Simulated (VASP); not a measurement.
I, 1 atom in the cell. The structure is cubic, space group Fm-3m (No. 225). The conventional cell has a = 4.808 Å, b = 4.808 Å, c = 4.808 Å, α = 90.00°, β = 90.00°, γ = 90.00°. Within 4.5 Å of I (site symmetry m-3m) lie 12 I at 3.40 Å. 

```yaml
Program: VASP 6.6.1
Task: relaxation of cell and atoms
Functional: LDA
Potentials_or_basis: VASP PAW LDA potentials, release 64 (I)
Cutoff: 500 eV
k_mesh: 13 × 13 × 13
Occupations: fermi-dirac, width 0.05 eV
Spin: no spin polarisation
Target_pressure: 5.4 GPa
Dipole_correction: no
Further_INCAR_settings: ALGO = Normal; EDIFF = 1e-07; IBRION = 2; EDIFFG = -0.005; NSW = 60; ISIF = 3
```

Potentials or basis: VASP PAW LDA potentials, release 64 (I).

The run is started by

```console
$ cat potpaw_LDA.64/I/POTCAR > POTCAR
$ mpirun -np 1 vasp_std > vasp.out
```

Hardware: 1 thread of Intel Xeon 8481C (shared host).

Q: Estimate the wall time of this run.

A: Run time: 12 s on 1 thread of Intel Xeon 8481C, with other jobs on the host, peak memory 0.15 GiB. Counts: scf iterations 10, k points 84, ion steps 1.
